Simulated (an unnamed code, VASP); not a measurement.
## InP in VASP and in the unnamed code

```
In P
1.0
     8.40557    0.00000    0.00000
    -4.20279    7.27944    0.00000
     0.00000    0.00000   18.50423
In P
4 4
Direct
  0.16667 0.33333 0.24342
  0.16667 0.83333 0.24342
  0.66667 0.33333 0.24342
  0.66667 0.83333 0.24342
  0.33333 0.16667 0.21617
  0.33333 0.66667 0.21617
  0.83333 0.16667 0.21617
  0.83333 0.66667 0.21617
```

Alike in both runs: task single point; functional PBE; dispersion D3(BJ); k mesh 6 × 6 × 1; occupations gaussian, width 0.05 eV; no spin polarisation.

|  | VASP | unnamed code |
| --- | --- | --- |
| version | VASP 6.6.1 | unnamed code |
| potentials or method | VASP PAW PBE potentials, release 64 (In_d, P) | scalar-relativistic, plane waves, PAW |
| plane-wave cutoff (eV) | 400 | 420 |
| valence electrons in the cell | 72 | 72 |

```tsv
	VASP	unnamed code	unnamed code less VASP
gap on the k mesh at the Fermi level (eV)	1.16	1.14	-0.014
least direct gap on the mesh (eV)	1.32	1.32	-0.001
```

How long it took:

- unnamed code: 31 s of wall time on 1 thread of an Intel Xeon Platinum 8259CL (Skylake/Cascade Lake), started by `dft run input.yaml --threads 1 --pin off --max-ram 3072MiB --backend cpu --events-out ev --progress --plain --runs-dir out`.

Each run was timed once on a host shared with other jobs, which can slow it. A run may also have computed things that aren't shown. The unnamed code was a development build. These times show the scale of the cost.
